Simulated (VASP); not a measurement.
# InSb3 (I4mm) in VASP: notebook

The runs below take InSb3 through single point, with PBEsol+D3(BJ).

Everything below comes from runs of VASP 6.6.1. Logs are shortened: lines on timing, memory, paths and dates and some standing lists are left out, and cuts for length are marked.

## 1. The cell of the first run

The structure is tetragonal, space group I4mm (No. 107). Conventional cell: a = 5.179 Å, b = 5.179 Å, c = 7.324 Å, α = 90.00°, β = 90.00°, γ = 90.00°. Within 3.9 Å of In (site symmetry 4mm) lie 13 Sb at 2.93 to 3.69 Å. Within 3.9 Å of Sb (site symmetry 2mm) lie 4 In at 2.93 to 3.45 Å and 10 Sb at 3.17 to 3.66 Å. Sb (site symmetry 4mm) has 8 Sb at 3.17 Å and 6 In at 3.21 to 4.11 Å within 4.2 Å.

## 2. Single point, PBEsol+D3(BJ) (atom 1 (In) moved -0.450 Å along Cartesian [0 0 1])

Input file INCAR:

```
SYSTEM = InSb3
ALGO = Fast
EDIFF = 1E-6
ENCUT = 520
GGA = PS
ISIF = 2
ISMEAR = 0
IVDW = 12
LASPH = .TRUE.
LCHARG = .FALSE.
LREAL = .FALSE.
LWAVE = .FALSE.
NBANDS = 22
NELM = 100
PREC = Accurate
SIGMA = 0.15
```

Input file KPOINTS:

```
k-points
0
G
  12 12 12
  0 0 0
```

Input file POSCAR:

```
InSb3
1.0
    0.0000000000      3.6620664019      3.6620664019
    3.6620664019      0.0000000000      3.6620664019
    3.6620664019      3.6620664019      0.0000000000
In Sb
1 3
Direct
   -0.0614407210     -0.0614407210      0.0614407210
    0.2500000000      0.2500000000      0.2500000000
    0.7500000000      0.7500000000      0.7500000000
    0.5000000000      0.5000000000      0.5000000000
```

Potentials or basis: VASP PAW PBE potentials, release 64 (In_d, Sb).

The run is started by

```
$ cat potpaw_PBE.64/In_d/POTCAR potpaw_PBE.64/Sb/POTCAR > POTCAR
$ mpirun -np 1 vasp_std > vasp.out
```

OUTCAR:

```text
SYSTEM = InSb3
   EDIFF = 1E-6
   ENCUT = 520
   GGA = PS
   ISIF = 2
   ISMEAR = 0
   IVDW = 12
   LASPH = .TRUE.
   LREAL = .FALSE.
   NELM = 100
   PREC = Accurate
 IVDW          = 12

 ion  position               nearest neighbor table
   1  0.939  0.939  0.061-   3 2.93   3 2.93   2 2.93   2 2.93   4 3.21   3 3.45   2 3.45   2 3.45
                             3 3.45   4 3.69   4 3.69   4 3.69   4 3.69
   2  0.250  0.250  0.250-   1 2.93   1 2.93   4 3.17   4 3.17   4 3.17   4 3.17   1 3.45   1 3.45
                             3 3.66   3 3.66   3 3.66   3 3.66   3 3.66   3 3.66
   3  0.750  0.750  0.750-   1 2.93   1 2.93   4 3.17   4 3.17   4 3.17   4 3.17   1 3.45   1 3.45
                             2 3.66   2 3.66   2 3.66   2 3.66   2 3.66   2 3.66
   4  0.500  0.500  0.500-   2 3.17   2 3.17   2 3.17   3 3.17   3 3.17   3 3.17   3 3.17   2 3.17
                             1 3.21   1 3.69   1 3.69   1 3.69   1 3.69

  LATTYP: Found a face centered cubic cell.
 ALAT       =     7.3241328038

  Lattice vectors:

 A1 = (   0.0000000000,   3.6620664019,   3.6620664019)
 A2 = (   3.6620664019,   0.0000000000,   3.6620664019)
 A3 = (   3.6620664019,   3.6620664019,   0.0000000000)

Analysis of symmetry for initial positions (statically):
=====================================================================
 Subroutine PRICEL returns:
 Original cell was already a primitive cell.

 Routine SETGRP: Setting up the symmetry group for a
 face centered cubic supercell.

 Subroutine GETGRP returns: Found  8 space group operations
 (whereof  8 operations were pure point group operations)
 out of a pool of 48 trial point group operations.

The static configuration has the point symmetry C_4v.

Analysis of symmetry for dynamics (positions and initial velocities):
=====================================================================
 Subroutine PRICEL returns:
 Original cell was already a primitive cell.

 Routine SETGRP: Setting up the symmetry group for a
 face centered cubic supercell.

 Subroutine GETGRP returns: Found  8 space group operations
 (whereof  8 operations were pure point group operations)
 out of a pool of 48 trial point group operations.

The dynamic configuration has the point symmetry C_4v.

 Subroutine INISYM returns: Found  8 space group operations
 (whereof  8 operations are pure point group operations),
 and found     1 'primitive' translations

----------------------------------------------------------------------------------------

                                     Primitive cell

  volume of cell :      98.2220

  direct lattice vectors                    reciprocal lattice vectors
     0.000000000  3.662066402  3.662066402    -0.136534936  0.136534936  0.136534936
     3.662066402  0.000000000  3.662066402     0.136534936 -0.136534936  0.136534936
     3.662066402  3.662066402  0.000000000     0.136534936  0.136534936 -0.136534936

  length of vectors
     5.178943972  5.178943972  5.178943972     0.236485445  0.236485445  0.236485445

  position of ions in fractional coordinates (direct lattice)
     0.938559279  0.938559279  0.061440721
     0.250000000  0.250000000  0.250000000
     0.750000000  0.750000000  0.750000000
     0.500000000  0.500000000  0.500000000

  ion indices of the primitive-cell ions
   primitive index   ion index
                 1           1
                 2           2
                 3           3
                 4           4

----------------------------------------------------------------------------------------

 KPOINTS: k-points

Automatic generation of k-mesh.
 Grid dimensions read from file:
 generate k-points for:   12   12   12

 Generating k-lattice:

  Cartesian coordinates                     Fractional coordinates (reciprocal lattice)
    -0.011377911  0.011377911  0.011377911     0.083333333  0.000000000  0.000000000
     0.011377911 -0.011377911  0.011377911     0.000000000  0.083333333  0.000000000
     0.011377911  0.011377911 -0.011377911     0.000000000  0.000000000  0.083333333

  Length of vectors
     0.019707120  0.019707120  0.019707120

  Shift w.r.t. Gamma in fractional coordinates (k-lattice)
     0.000000000  0.000000000  0.000000000

 Subroutine IBZKPT returns following result:
 ===========================================

 Found    163 irreducible k-points:

 Following reciprocal coordinates:
            Coordinates               Weight
  0.000000  0.000000  0.000000      1.000000
  0.083333  0.000000  0.000000      8.000000
  0.166667  0.000000  0.000000      8.000000
  0.250000  0.000000  0.000000      8.000000
  0.333333  0.000000  0.000000      8.000000
  0.416667  0.000000  0.000000      8.000000
[... 16 lines left out ...]
  0.000000 -0.333333  0.083333     16.000000
 -0.250000  0.083333  0.000000      8.000000
 [... further k-points ...]
   k-points           NKPTS =    163   k-points in BZ     NKDIM =    163   number of bands    NBANDS=     22
   number of dos      NEDOS =    301   number of ions     NIONS =      4
   total plane-waves  NPLWV =  64000
   dimension x,y,z NGX =    40 NGY =   40 NGZ =   40
   dimension x,y,z NGXF=    80 NGYF=   80 NGZF=   80
   ions per type =               1   3
   NGX,Y,Z   is equivalent  to a cutoff of  12.84, 12.84, 12.84 a.u.
   NGXF,Y,Z  is equivalent  to a cutoff of  25.68, 25.68, 25.68 a.u.
 SYSTEM =  InSb3
   PREC   = accura    normal or accurate (medium, high low for compatibility)
   ISTART =      0    job   : 0-new  1-cont  2-samecut
   ICHARG =      2    charge: 1-file 2-atom 10-const
   ISPIN  =      1    spin polarized calculation?
   LNONCOLLINEAR =      F non collinear calculations
   LSORBIT =      F    spin-orbit coupling
   LASPH  =      T    aspherical Exc in radial PAW
   ENCUT  =  520.0 eV  38.22 Ry    6.18 a.u.   9.63  9.63  9.63*2*pi/ulx,y,z
   NELM   =    100;   NELMIN=  2; NELMDL= -5     # of ELM steps
   EDIFF  = 0.1E-05   stopping-criterion for ELM
   LREAL  =      F    real-space projection
   EDIFFG = 0.1E-04   stopping-criterion for IOM
   NSW    =      0    number of steps for IOM
   IBRION =     -1    ionic relax: 0-MD 1-quasi-New 2-CG
   NFREE  =      0    steps in history (QN), initial steepest desc. (CG)
   ISIF   =      2    stress and relaxation
   ISYM   =      2    0-nonsym 1-usesym 2-fastsym
   POTIM  = 0.5000    time-step for ionic-motion
   TEBEG  =    0.0;   TEEND  =   0.0 temperature during run
   PSTRESS=    0.0 pullay stress
   NELECT =      28.0000    total number of electrons
   NUPDOWN=      -1.0000    fix difference up-down
   EMIN   =  10.00;   EMAX   =-10.00  energy-range for DOS
   EFERMI =   0.00;   METHOD = LEGACY
   ISMEAR =     0;   SIGMA  =   0.15  broadening in eV -4-tet -1-fermi 0-gaus
   EFERMI_NEDOS =   21; number of points for ismear=-14 and -15
   IALGO  =     68    algorithm
   IMIX   =      4    mixing-type and parameters
     AMIX     =   0.40;   BMIX     =  1.00
     AMIX_MAG =   1.60;   BMIX_MAG =  1.00
  volume/ion in A,a.u.               =      24.56       165.71
  Fermi-wavevector in a.u.,A,eV,Ry     =   1.077436  2.036058 15.794559  1.160867
  Thomas-Fermi vector in A             =   2.213347
   LORBIT       =      0    0 simple, 1 ext, 2 COOP (PROOUT), +10 PAW based schemes
   GGA     = PS    functional components
   LHFCALC =     F    Hartree Fock is set to
   AEXX    =    0.0000 exact exchange contribution
   IVDW    =    12    specifies the selected vdW correction
   LEPSILON=     F    determine dielectric tensor
   LRPA    =     F    only Hartree local field effects (RPA)
 non-spin polarized calculation
 RMM-DIIS sequential band-by-band and
 Gauss-broadening in eV      SIGMA  =   0.15
  energy-cutoff  :      520.00
  volume of cell :       98.22
 maximum number of plane-waves:      2688
   NGX = 19   NGY = 19   NGZ = 19

 number of electron      28.0000003 magnetization

 Free energy of the ion-electron system (eV)
  ---------------------------------------------------
  ext. energy  EPLUGINS =         0.00000000
  ---------------------------------------------------
  free energy    TOTEN  =       -15.74737279 eV

  energy without entropy =      -15.72434322  energy(sigma->0) =      -15.73585800

 E-fermi :   9.1085     XC(G=0): -10.7078

 val. band max:        9.1073292345   @ k =   0.2500   0.0833   0.3333
 cond. band min:       9.1163915515   @ k =   0.2500   0.0000   0.0000
 fundamental gap:      0.0090623169
 Fermi energy:         9.1084690177

 k-point     1 :       0.0000    0.0000    0.0000
  band No.  band energies     occupation
      1      -5.4578      2.00000
      2      -5.4266      2.00000
      3      -5.4266      2.00000
      4      -5.3936      2.00000
      5      -5.3662      2.00000
      6      -3.9419      2.00000
[... 14 lines left out ...]
     21      16.9853      0.00000
     22      17.0355      0.00000

 k-point     2 :       0.0833    0.0000    0.0000
  band No.  band energies     occupation
      1      -5.4579      2.00000
      2      -5.4272      2.00000
      3      -5.4260      2.00000
      4      -5.3937      2.00000
      5      -5.3665      2.00000
      6      -3.8844      2.00000
[... 14 lines left out ...]
     21      16.4430      0.00000
     22      16.8336      0.00000

 k-point     3 :       0.1667    0.0000    0.0000
  band No.  band energies     occupation
      1      -5.4583      2.00000
      2      -5.4287      2.00000
      3      -5.4241      2.00000
      4      -5.3940      2.00000
      5      -5.3672      2.00000
      6      -3.7124      2.00000
[... 14 lines left out ...]
     21      15.2375      0.00000
     22      16.3320      0.00000
[... 476 lines left out ...]
 k-point    23 :       0.0000   -0.3333    0.0833
  band No.  band energies     occupation
      1      -5.4640      2.00000
      2      -5.4308      2.00000
      3      -5.4195      2.00000
      4      -5.3953      2.00000
      5      -5.3693      2.00000
      6      -2.8438      2.00000
[... 14 lines left out ...]
     21      14.4079      0.00000
     22      15.7534      0.00000

 k-point    24 :      -0.2500    0.0833    0.0000
  band No.  band energies     occupation
      1      -5.4563      2.00000
      2      -5.4349      2.00000
      3      -5.4206      2.00000
      4      -5.3929      2.00000
      5      -5.3697      2.00000
      6      -3.2558      2.00000
[... 14 lines left out ...]
     21      15.0483      0.00000
     22      15.2143      0.00000

 [... further k-points ...]

------------------------ aborting loop because EDIFF is reached ----------------------------------------

 Edisp (eV)   -2.04630

 E8    (eV) :    -1.4220

  FORCE on cell =-STRESS in cart. coord.  units (eV):
  Direction    XX          YY          ZZ          XY          YZ          ZX
  --------------------------------------------------------------------------------------
  -------------------------------------------------------------------------------------
  Total       1.85117     1.85117     1.04584     0.00000     0.00000     0.00000
  in kB      30.19586    30.19586    17.05957     0.00000     0.00000     0.00000
  external pressure =       25.82 kB  Pullay stress =        0.00 kB

 VOLUME and BASIS-vectors are now :
 -----------------------------------------------------------------------------
  energy-cutoff  :      520.00
  volume of cell :       98.22
      direct lattice vectors                 reciprocal lattice vectors
     0.000000000  3.662066402  3.662066402    -0.136534936  0.136534936  0.136534936
     3.662066402  0.000000000  3.662066402     0.136534936 -0.136534936  0.136534936
     3.662066402  3.662066402  0.000000000     0.136534936  0.136534936 -0.136534936

 POSITION                                       TOTAL-FORCE (eV/Angst)
 -----------------------------------------------------------------------------------
      3.66207      3.66207      6.87413         0.000000      0.000000      1.555567
      1.83103      1.83103      1.83103         0.000000      0.000000     -0.444064
      5.49310      5.49310      5.49310         0.000000      0.000000     -0.444064
      3.66207      3.66207      3.66207         0.000000      0.000000     -0.667439
 -----------------------------------------------------------------------------------
    total drift:                                0.000000      0.000000     -0.000674

  FREE ENERGIE OF THE ION-ELECTRON SYSTEM (eV)
  ---------------------------------------------------
  free  energy   TOTEN  =       -17.7936760824 eV

  energy  without entropy=      -17.7706465103  energy(sigma->0) =      -17.78216130
```

Run time: 4.7 min. Hardware: 1 thread of Oxide Virtual Turin-like, shared host; peak memory 0.45 GiB.

What came out:

```yaml
Free_energy: -17.7937 eV
Pressure: 2.6 GPa
Largest_force: 1.556 eV/Å
Band_gap_on_the_k_mesh: zero (bands 14 and 15 overlap by 3.40 eV)
Dispersion_energy_per_atom: -0.512 eV
```

Forces on the atoms (eV/Å):
```
In   0.000  0.000  1.556
Sb   0.000  0.000 -0.444
Sb   0.000  0.000 -0.444
Sb   0.000  0.000 -0.667
```

Stress tensor (GPa, compression positive):
```
3.02 0.00 0.00
0.00 3.02 0.00
0.00 0.00 1.71
```

Caveat: the cell differs from its parent crystal (atom 1 (In) moved -0.450 Å along Cartesian [0 0 1]); the PAW data sets were made with another functional, which shifts forces and pressure a little; spin-orbit coupling is left out, which moves the levels of the heavy elements.

(Continued in part 2 of 3.)

The gap in the log of VASP goes by the Fermi energy; the results here count the filled bands.